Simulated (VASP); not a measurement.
# W in VASP: single point with PBE

Aim: the single point of W with PBE.

Everything below comes from runs of VASP 6.6.1. Logs are shortened: lines on timing, memory, paths and dates and some standing lists are left out, and cuts for length are marked.

### 1 The cell of the first run

The cell holds a slab with vacuum, 1 atom: a = 4.502 Å, b = 4.502 Å, c = 16.000 Å, α = 90.00°, β = 90.00°, γ = 120.00°.

### 2 Single point, PBE

Input file INCAR:

```
ALGO = Normal ; DIPOL = 0.5 0.5 0.500
EDIFF = 1E-6 ; ENCUT = 400
GGA = PE ; GGA_COMPAT = F
IDIPOL = 3 ; ISIF = 2
ISMEAR = -1 ; LASPH = T
LCHARG = F ; LDIPOL = T
LREAL = F ; LWAVE = F
NBANDS = 13 ; NELM = 120
NELMDL = -8 ; PREC = Accurate
SIGMA = 0.08
```

Input file KPOINTS:

```
k-points
0
Gamma
  9 9 1
```

Input file POSCAR:

```
W
1.0
    4.5020337158      0.0000000000      0.0000000000
   -2.2510168579      3.8988755665      0.0000000000
    0.0000000000      0.0000000000     16.0000000000
W
1
Direct
    0.0000000000      0.0000000000      0.5000000000
```

Potentials or basis: VASP PAW PBE potentials, release 64 (W_sv).

Started as:

```bash
$ cat potpaw_PBE.64/W_sv/POTCAR > POTCAR
$ mpirun -np 1 vasp_std > vasp.out
```

OUTCAR:

```text
EDIFF = 1E-6
   ENCUT = 400
   GGA = PE
   ISIF = 2
   ISMEAR = -1
   LASPH = T
   LREAL = F
   NELM = 120
   NELMDL = -8
   PREC = Accurate

 ion  position               nearest neighbor table
   1  0.000  0.000  0.500-

  LATTYP: Found a hexagonal cell.
 ALAT       =     4.5020337158
 C/A-ratio  =     3.5539493949

  Lattice vectors:

 A1 = (   4.5020337158,   0.0000000000,   0.0000000000)
 A2 = (  -2.2510168579,   3.8988755665,   0.0000000000)
 A3 = (   0.0000000000,   0.0000000000,  16.0000000000)

Analysis of symmetry for initial positions (statically):
=====================================================================
 Subroutine PRICEL returns:
 Original cell was already a primitive cell.

 Routine SETGRP: Setting up the symmetry group for a
 hexagonal supercell.

 Subroutine GETGRP returns: Found 24 space group operations
 (whereof 24 operations were pure point group operations)
 out of a pool of 24 trial point group operations.

The static configuration has the point symmetry D_6h.

Analysis of symmetry for dynamics (positions and initial velocities):
=====================================================================
 Subroutine PRICEL returns:
 Original cell was already a primitive cell.

 Routine SETGRP: Setting up the symmetry group for a
 hexagonal supercell.

 Subroutine GETGRP returns: Found 24 space group operations
 (whereof 24 operations were pure point group operations)
 out of a pool of 24 trial point group operations.

The dynamic configuration has the point symmetry D_6h.

 Subroutine INISYM returns: Found 24 space group operations
 (whereof 24 operations are pure point group operations),
 and found     1 'primitive' translations

----------------------------------------------------------------------------------------

                                     Primitive cell

  volume of cell :     280.8459

  direct lattice vectors                    reciprocal lattice vectors
     4.502033716  0.000000000  0.000000000     0.222121837  0.128242102  0.000000000
    -2.251016858  3.898875567  0.000000000     0.000000000  0.256484205  0.000000000
     0.000000000  0.000000000 16.000000000     0.000000000  0.000000000  0.062500000

  length of vectors
     4.502033716  4.502033716 16.000000000     0.256484205  0.256484205  0.062500000

  position of ions in fractional coordinates (direct lattice)
     0.000000000  0.000000000  0.500000000

  ion indices of the primitive-cell ions
   primitive index   ion index
                 1           1

----------------------------------------------------------------------------------------

 KPOINTS: k-points

Automatic generation of k-mesh.
 Grid dimensions read from file:
 generate k-points for:    9    9    1

 Generating k-lattice:

  Cartesian coordinates                     Fractional coordinates (reciprocal lattice)
     0.024680204  0.014249122  0.000000000     0.111111111  0.000000000  0.000000000
     0.000000000  0.028498245  0.000000000     0.000000000  0.111111111  0.000000000
     0.000000000  0.000000000  0.062500000     0.000000000  0.000000000  1.000000000

  Length of vectors
     0.028498245  0.028498245  0.062500000

  Shift w.r.t. Gamma in fractional coordinates (k-lattice)
     0.000000000  0.000000000  0.000000000

 Subroutine IBZKPT returns following result:
 ===========================================

 Found     12 irreducible k-points:

 Following reciprocal coordinates:
            Coordinates               Weight
  0.000000  0.000000  0.000000      1.000000
  0.111111  0.000000  0.000000      6.000000
  0.222222  0.000000  0.000000      6.000000
  0.333333  0.000000  0.000000      6.000000
  0.444444  0.000000  0.000000      6.000000
  0.111111  0.111111  0.000000      6.000000
  0.222222  0.111111  0.000000     12.000000
  0.333333  0.111111  0.000000     12.000000
  0.444444  0.111111  0.000000      6.000000
  0.222222  0.222222  0.000000      6.000000
  0.333333  0.222222  0.000000     12.000000
  0.333333  0.333333  0.000000      2.000000
   k-points           NKPTS =     12   k-points in BZ     NKDIM =     12   number of bands    NBANDS=     13
   number of dos      NEDOS =    301   number of ions     NIONS =      1
   total plane-waves  NPLWV =  97200
   dimension x,y,z NGX =    30 NGY =   30 NGZ =  108
   dimension x,y,z NGXF=    60 NGYF=   60 NGZF=  216
   ions per type =               1
   NGX,Y,Z   is equivalent  to a cutoff of  11.08, 11.08, 11.22 a.u.
   NGXF,Y,Z  is equivalent  to a cutoff of  22.16, 22.16, 22.44 a.u.
 SYSTEM =  unknown system
   PREC   = accura    normal or accurate (medium, high low for compatibility)
   ISTART =      0    job   : 0-new  1-cont  2-samecut
   ICHARG =      2    charge: 1-file 2-atom 10-const
   ISPIN  =      1    spin polarized calculation?
   LNONCOLLINEAR =      F non collinear calculations
   LSORBIT =      F    spin-orbit coupling
   LASPH  =      T    aspherical Exc in radial PAW
   ENCUT  =  400.0 eV  29.40 Ry    5.42 a.u.   7.34  7.34 26.09*2*pi/ulx,y,z
   NELM   =    120;   NELMIN=  2; NELMDL= -8     # of ELM steps
   EDIFF  = 0.1E-05   stopping-criterion for ELM
   LREAL  =      F    real-space projection
   EDIFFG = 0.1E-04   stopping-criterion for IOM
   NSW    =      0    number of steps for IOM
   IBRION =     -1    ionic relax: 0-MD 1-quasi-New 2-CG
   NFREE  =      0    steps in history (QN), initial steepest desc. (CG)
   ISIF   =      2    stress and relaxation
   ISYM   =      2    0-nonsym 1-usesym 2-fastsym
   POTIM  = 0.5000    time-step for ionic-motion
   TEBEG  =    0.0;   TEEND  =   0.0 temperature during run
   PSTRESS=    0.0 pullay stress
   NELECT =      14.0000    total number of electrons
   NUPDOWN=      -1.0000    fix difference up-down
   EMIN   =  10.00;   EMAX   =-10.00  energy-range for DOS
   EFERMI =   0.00;   METHOD = LEGACY
   ISMEAR =    -1;   SIGMA  =   0.08  broadening in eV -4-tet -1-fermi 0-gaus
   EFERMI_NEDOS =   21; number of points for ismear=-14 and -15
   IALGO  =     38    algorithm
   IMIX   =      4    mixing-type and parameters
     AMIX     =   0.40;   BMIX     =  1.00
     AMIX_MAG =   1.60;   BMIX_MAG =  1.00
  volume/ion in A,a.u.               =     280.85      1895.24
  Fermi-wavevector in a.u.,A,eV,Ry     =   0.602506  1.138572  4.939101  0.363014
  Thomas-Fermi vector in A             =   1.655140
   LORBIT       =      0    0 simple, 1 ext, 2 COOP (PROOUT), +10 PAW based schemes
   GGA     = PE    functional components
   LHFCALC =     F    Hartree Fock is set to
   AEXX    =    0.0000 exact exchange contribution
   IVDW    =     0    specifies the selected vdW correction
   LEPSILON=     F    determine dielectric tensor
   LRPA    =     F    only Hartree local field effects (RPA)
 non-spin polarized calculation
  energy-cutoff  :      400.00
  volume of cell :      280.85
 maximum number of plane-waves:      5135
 NGX is ok and might be reduce to    30

 dipolmoment           0.000000      0.000000     -0.000000 electrons x Angstroem

 number of electron      14.0000007 magnetization

 dipolmoment           0.000000      0.000000      0.000000 electrons x Angstroem

 Free energy of the ion-electron system (eV)
  ---------------------------------------------------
  ext. energy  EPLUGINS =         0.00000000
  ---------------------------------------------------
  free energy    TOTEN  =        -2.92486095 eV

  energy without entropy =       -2.60804727  energy(sigma->0) =       -2.76645411

 E-fermi :  -3.8173     XC(G=0):  -2.2323

 val. band max:       -3.8200228634   @ k =   0.1111   0.0000   0.0000
 cond. band min:      -3.8116328208   @ k =   0.2222   0.1111   0.0000
 fundamental gap:      0.0083900425
 Fermi energy:        -3.8173204601

 k-point     1 :       0.0000    0.0000    0.0000
  band No.  band energies     occupation
      1     -78.4864      2.00000
      2     -42.6078      2.00000
      3     -42.5853      2.00000
      4     -42.5853      2.00000
      5      -6.2548      2.00000
      6      -3.9035      1.49173
      7      -3.8769      1.35631
      8      -3.8769      1.35631
      9      -3.5454      0.06466
     10      -3.5454      0.06466
     11      -1.5741      0.00000
     12       0.7802      0.00000
     13       1.6750      0.00000

 k-point     2 :       0.1111    0.0000    0.0000
  band No.  band energies     occupation
      1     -78.4864      2.00000
      2     -42.6078      2.00000
      3     -42.5856      2.00000
      4     -42.5854      2.00000
      5      -6.1198      2.00000
      6      -3.9110      1.52655
      7      -3.8837      1.39273
      8      -3.8200      1.01689
      9      -3.6153      0.14820
     10      -3.5557      0.07319
     11      -1.3997      0.00000
     12       0.8913      0.00000
     13       1.7996      0.00000

 k-point     3 :       0.2222    0.0000    0.0000
  band No.  band energies     occupation
      1     -78.4864      2.00000
      2     -42.6077      2.00000
      3     -42.5865      2.00000
      4     -42.5856      2.00000
      5      -5.7357      2.00000
      6      -3.9742      1.75330
      7      -3.8326      1.09539
      8      -3.7623      0.66904
      9      -3.6672      0.26544
     10      -3.5815      0.09968
     11      -0.9448      0.00000
     12       1.0533      0.00000
     13       1.4040      0.00000
[... 113 lines left out ...]
 k-point    11 :       0.3333    0.2222    0.0000
  band No.  band energies     occupation
      1     -78.4863      2.00000
      2     -42.6075      2.00000
      3     -42.5877      2.00000
      4     -42.5867      2.00000
      5      -4.4394      1.99916
      6      -3.9387      1.64020
      7      -3.9134      1.53756
      8      -3.7427      0.56495
      9      -3.7360      0.53122
     10      -3.2901      0.00274
     11      -1.2697      0.00000
     12       0.4010      0.00000
     13       0.5366      0.00000

 k-point    12 :       0.3333    0.3333    0.0000
  band No.  band energies     occupation
      1     -78.4863      2.00000
      2     -42.6075      2.00000
      3     -42.5873      2.00000
      4     -42.5873      2.00000
      5      -4.0843      1.93136
      6      -3.8888      1.41920
      7      -3.8888      1.41920
      8      -3.8424      1.15572
      9      -3.8424      1.15572
     10      -3.4412      0.01801
     11      -0.6506      0.00000
     12      -0.6506      0.00000
     13       0.7763      0.00000

------------------------ aborting loop because EDIFF is reached ----------------------------------------

 vacuum level on the upper side and lower side of the slab       (xc-potential included)        -0.007        -0.007

  FORCE on cell =-STRESS in cart. coord.  units (eV):
  Direction    XX          YY          ZZ          XY          YZ          ZX
  --------------------------------------------------------------------------------------
  -------------------------------------------------------------------------------------
  Total       -3.6785712     -3.6785712     -0.0102857      0.0000000      0.0000000      0.0000000
  in kB      -20.9856124    -20.9856124     -0.0586781      0.0000000      0.0000000      0.0000000
  external PRESSURE =     -14.0099676 kB  Pullay stress =       0.0000000 kB

 VOLUME and BASIS-vectors are now :
 -----------------------------------------------------------------------------
  energy-cutoff  :      400.00
  volume of cell :      280.85
      direct lattice vectors                 reciprocal lattice vectors
     4.502033716  0.000000000  0.000000000     0.222121837  0.128242102  0.000000000
    -2.251016858  3.898875567  0.000000000     0.000000000  0.256484205  0.000000000
     0.000000000  0.000000000 16.000000000     0.000000000  0.000000000  0.062500000

 POSITION                                       TOTAL-FORCE (eV/Angst)
 -----------------------------------------------------------------------------------
      0.00000      0.00000      8.00000         0.000000      0.000000      0.000000
 -----------------------------------------------------------------------------------
    total drift:                               -0.000000      0.000000      0.000000

  FREE ENERGIE OF THE ION-ELECTRON SYSTEM (eV)
  ---------------------------------------------------
  free  energy   TOTEN  =        -2.9248609501 eV

  energy  without entropy=       -2.6080472739  energy(sigma->0) =       -2.76645411

 vacuum level on the upper side and lower side of the slab         1.091         1.091
```

Wall time 61 s (1 thread of Intel Xeon 8481C, shared host); peak memory 0.28 GiB.

Results:

```yaml
Free_energy: -2.9249 eV
Band_gap_on_the_k_mesh: zero (bands 7 and 8 overlap by 0.04 eV)
```

Levels at points of the mesh, in eV from the Fermi level:
```
           k point  band 5  band 6  band 7  band 8  band 9  band 10
(0.00, 0.00, 0.00)   -2.44   -0.09   -0.06   -0.06    0.27     0.27
```

Caveat: spin-orbit coupling is left out, which moves the levels of the heavy elements.
